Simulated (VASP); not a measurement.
# SiC (F-43m) in VASP: a series of runs, part 2 of 3

VASP 6.6.1. The steps go on from the part before.

### 3 Single point, LDA

The input, INCAR:

```
ALGO     = Normal         # electronic algorithm
EDIFF    = 1E-6           # SCF threshold, eV
ENCUT    = 600            # plane-wave cutoff, eV
GGA      = CA             # functional
GGA_COMPAT= F            
ISIF     = 2              # what is computed and relaxed
ISMEAR   = 0              # smearing method
LASPH    = T              # aspherical terms in the spheres
LCHARG   = F              # write CHGCAR
LREAL    = F              # projectors in reciprocal space
LWAVE    = F              # write WAVECAR
NBANDS   = 11             # bands
NELM     = 120            # most SCF steps
PREC     = Accurate       # precision mode
SIGMA    = 0.1            # smearing width, eV
```

The input, KPOINTS:

```
k-points
0
Gamma
  8 8 8
```

The input, POSCAR:

```
SiC
1.0
    0.0000000000      2.1790000000      2.1790000000
    2.1790000000      0.0000000000      2.1790000000
    2.1790000000      2.1790000000      0.0000000000
Si C
1 1
Direct
    0.0000000000      0.0000000000      0.0000000000
    0.2500000000      0.2500000000      0.2500000000
```

Potentials or basis: VASP PAW LDA potentials, release 64 (Si, C).

Run with:

```
$ cat potpaw_LDA.64/Si/POTCAR potpaw_LDA.64/C/POTCAR > POTCAR
$ mpirun -np 1 vasp_std > vasp.out
```

OUTCAR:

```text
EDIFF = 1E-6
   ENCUT = 600
   GGA = CA
   ISIF = 2
   ISMEAR = 0
   LASPH = T
   LREAL = F
   NELM = 120
   PREC = Accurate

 ion  position               nearest neighbor table
   1  0.000  0.000  0.000-   2 1.89   2 1.89   2 1.89   2 1.89
   2  0.250  0.250  0.250-   1 1.89   1 1.89   1 1.89   1 1.89

  LATTYP: Found a face centered cubic cell.
 ALAT       =     4.3580000000

  Lattice vectors:

 A1 = (   0.0000000000,   2.1790000000,   2.1790000000)
 A2 = (   2.1790000000,   0.0000000000,   2.1790000000)
 A3 = (   2.1790000000,   2.1790000000,   0.0000000000)

Analysis of symmetry for initial positions (statically):
=====================================================================
 Subroutine PRICEL returns:
 Original cell was already a primitive cell.

 Routine SETGRP: Setting up the symmetry group for a
 face centered cubic supercell.

 Subroutine GETGRP returns: Found 24 space group operations
 (whereof 24 operations were pure point group operations)
 out of a pool of 48 trial point group operations.

The static configuration has the point symmetry T_d .

Analysis of symmetry for dynamics (positions and initial velocities):
=====================================================================
 Subroutine PRICEL returns:
 Original cell was already a primitive cell.

 Routine SETGRP: Setting up the symmetry group for a
 face centered cubic supercell.

 Subroutine GETGRP returns: Found 24 space group operations
 (whereof 24 operations were pure point group operations)
 out of a pool of 48 trial point group operations.

The dynamic configuration has the point symmetry T_d .

 Subroutine INISYM returns: Found 24 space group operations
 (whereof 24 operations are pure point group operations),
 and found     1 'primitive' translations

----------------------------------------------------------------------------------------

                                     Primitive cell

  volume of cell :      20.6920

  direct lattice vectors                    reciprocal lattice vectors
     0.000000000  2.179000000  2.179000000    -0.229463056  0.229463056  0.229463056
     2.179000000  0.000000000  2.179000000     0.229463056 -0.229463056  0.229463056
     2.179000000  2.179000000  0.000000000     0.229463056  0.229463056 -0.229463056

  length of vectors
     3.081571352  3.081571352  3.081571352     0.397441672  0.397441672  0.397441672

  position of ions in fractional coordinates (direct lattice)
     0.000000000  0.000000000  0.000000000
     0.250000000  0.250000000  0.250000000

  ion indices of the primitive-cell ions
   primitive index   ion index
                 1           1
                 2           2

----------------------------------------------------------------------------------------

 KPOINTS: k-points

Automatic generation of k-mesh.
 Grid dimensions read from file:
 generate k-points for:    8    8    8

 Generating k-lattice:

  Cartesian coordinates                     Fractional coordinates (reciprocal lattice)
    -0.028682882  0.028682882  0.028682882     0.125000000  0.000000000  0.000000000
     0.028682882 -0.028682882  0.028682882     0.000000000  0.125000000  0.000000000
     0.028682882  0.028682882 -0.028682882     0.000000000  0.000000000  0.125000000

  Length of vectors
     0.049680209  0.049680209  0.049680209

  Shift w.r.t. Gamma in fractional coordinates (k-lattice)
     0.000000000  0.000000000  0.000000000

 Subroutine IBZKPT returns following result:
 ===========================================

 Found     29 irreducible k-points:

 Following reciprocal coordinates:
            Coordinates               Weight
  0.000000  0.000000  0.000000      1.000000
  0.125000  0.000000  0.000000      8.000000
  0.250000  0.000000  0.000000      8.000000
  0.375000  0.000000  0.000000      8.000000
  0.500000  0.000000  0.000000      4.000000
  0.125000  0.125000  0.000000      6.000000
[... 16 lines left out ...]
  0.500000  0.250000  0.125000     48.000000
 -0.375000  0.250000  0.125000     24.000000
 [... further k-points ...]
   k-points           NKPTS =     29   k-points in BZ     NKDIM =     29   number of bands    NBANDS=     11
   number of dos      NEDOS =    301   number of ions     NIONS =      2
   total plane-waves  NPLWV =  21952
   dimension x,y,z NGX =    28 NGY =   28 NGZ =   28
   dimension x,y,z NGXF=    56 NGYF=   56 NGZF=   56
   ions per type =               1   1
   NGX,Y,Z   is equivalent  to a cutoff of  15.11, 15.11, 15.11 a.u.
   NGXF,Y,Z  is equivalent  to a cutoff of  30.21, 30.21, 30.21 a.u.
 SYSTEM =  unknown system
   PREC   = accura    normal or accurate (medium, high low for compatibility)
   ISTART =      0    job   : 0-new  1-cont  2-samecut
   ICHARG =      2    charge: 1-file 2-atom 10-const
   ISPIN  =      1    spin polarized calculation?
   LNONCOLLINEAR =      F non collinear calculations
   LSORBIT =      F    spin-orbit coupling
   LASPH  =      T    aspherical Exc in radial PAW
   ENCUT  =  600.0 eV  44.10 Ry    6.64 a.u.   6.15  6.15  6.15*2*pi/ulx,y,z
   NELM   =    120;   NELMIN=  2; NELMDL= -5     # of ELM steps
   EDIFF  = 0.1E-05   stopping-criterion for ELM
   LREAL  =      F    real-space projection
   EDIFFG = 0.1E-04   stopping-criterion for IOM
   NSW    =      0    number of steps for IOM
   IBRION =     -1    ionic relax: 0-MD 1-quasi-New 2-CG
   NFREE  =      0    steps in history (QN), initial steepest desc. (CG)
   ISIF   =      2    stress and relaxation
   ISYM   =      2    0-nonsym 1-usesym 2-fastsym
   POTIM  = 0.5000    time-step for ionic-motion
   TEBEG  =    0.0;   TEEND  =   0.0 temperature during run
   PSTRESS=    0.0 pullay stress
   NELECT =       8.0000    total number of electrons
   NUPDOWN=      -1.0000    fix difference up-down
   EMIN   =  10.00;   EMAX   =-10.00  energy-range for DOS
   EFERMI =   0.00;   METHOD = LEGACY
   ISMEAR =     0;   SIGMA  =   0.10  broadening in eV -4-tet -1-fermi 0-gaus
   EFERMI_NEDOS =   21; number of points for ismear=-14 and -15
   IALGO  =     38    algorithm
   IMIX   =      4    mixing-type and parameters
     AMIX     =   0.40;   BMIX     =  1.00
     AMIX_MAG =   1.60;   BMIX_MAG =  1.00
  volume/ion in A,a.u.               =      10.35        69.82
  Fermi-wavevector in a.u.,A,eV,Ry     =   1.192626  2.253736 19.352338  1.422357
  Thomas-Fermi vector in A             =   2.328660
   LORBIT       =      0    0 simple, 1 ext, 2 COOP (PROOUT), +10 PAW based schemes
   GGA     = CA    functional components
   LHFCALC =     F    Hartree Fock is set to
   AEXX    =    0.0000 exact exchange contribution
   IVDW    =     0    specifies the selected vdW correction
   LEPSILON=     F    determine dielectric tensor
   LRPA    =     F    only Hartree local field effects (RPA)
 non-spin polarized calculation
 Gauss-broadening in eV      SIGMA  =   0.10
  energy-cutoff  :      600.00
  volume of cell :       20.69
 maximum number of plane-waves:       701
 NGX is ok and might be reduce to    28

 number of electron       8.0000000 magnetization

 Free energy of the ion-electron system (eV)
  ---------------------------------------------------
  ext. energy  EPLUGINS =         0.00000000
  ---------------------------------------------------
  free energy    TOTEN  =       -16.63888032 eV

  energy without entropy =      -16.63888032  energy(sigma->0) =      -16.63888032

 E-fermi :   8.5837     XC(G=0): -11.5564

 val. band max:        8.0617148185   @ k =   0.0000   0.0000   0.0000
 cond. band min:       9.3659739191   @ k =   0.5000   0.5000   0.0000
 fundamental gap:      1.3042591006
 Fermi energy:         8.5836838754

 k-point     1 :       0.0000    0.0000    0.0000
  band No.  band energies     occupation
      1      -7.2543      2.00000
      2       8.0617      2.00000
      3       8.0617      2.00000
      4       8.0617      2.00000
      5      14.3528      0.00000
      6      15.2534      0.00000
      7      15.2534      0.00000
      8      15.2534      0.00000
      9      22.5213      0.00000
     10      22.5213      0.00000
     11      24.2316      0.00000
[... 309 lines left out ...]
 k-point    24 :      -0.3750    0.2500    0.1250
  band No.  band energies     occupation
      1      -2.9772      2.00000
      2       0.2180      2.00000
      3       4.3520      2.00000
      4       5.7915      2.00000
      5      13.2207      0.00000
      6      15.2555      0.00000
      7      18.0887      0.00000
      8      18.9214      0.00000
      9      21.3190      0.00000
     10      24.1403      0.00000
     11      27.1943      0.00000

 [... further k-points ...]
[... 5 lines left out ...]
  --------------------------------------------------------------------------------------
  -------------------------------------------------------------------------------------
  Total       -0.5386406     -0.5386406     -0.5386406     -0.0000000     -0.0000000     -0.0000000
  in kB      -41.7069075    -41.7069075    -41.7069075     -0.0000000     -0.0000000     -0.0000000
  external PRESSURE =     -41.7069075 kB  Pullay stress =       0.0000000 kB

 VOLUME and BASIS-vectors are now :
 -----------------------------------------------------------------------------
  energy-cutoff  :      600.00
  volume of cell :       20.69
      direct lattice vectors                 reciprocal lattice vectors
     0.000000000  2.179000000  2.179000000    -0.229463056  0.229463056  0.229463056
     2.179000000  0.000000000  2.179000000     0.229463056 -0.229463056  0.229463056
     2.179000000  2.179000000  0.000000000     0.229463056  0.229463056 -0.229463056

 POSITION                                       TOTAL-FORCE (eV/Angst)
 -----------------------------------------------------------------------------------
      0.00000      0.00000      0.00000        -0.000000     -0.000000     -0.000000
      1.08950      1.08950      1.08950         0.000000      0.000000      0.000000
 -----------------------------------------------------------------------------------
    total drift:                               -0.000000     -0.000000     -0.000000

  FREE ENERGIE OF THE ION-ELECTRON SYSTEM (eV)
  ---------------------------------------------------
  free  energy   TOTEN  =       -16.6388803213 eV

  energy  without entropy=      -16.6388803213  energy(sigma->0) =      -16.63888032
```

Wall time 9.2 s (1 thread of Intel Xeon 8481C, shared host); peak memory 0.14 GiB.

Results:

```yaml
Free_energy: -16.6389 eV
Pressure: -4.2 GPa
Band_gap_on_the_k_mesh: 1.30 eV (least direct gap 4.50 eV)
```

Caveat: the cell stands under tension.

[end of part 2 of 3]
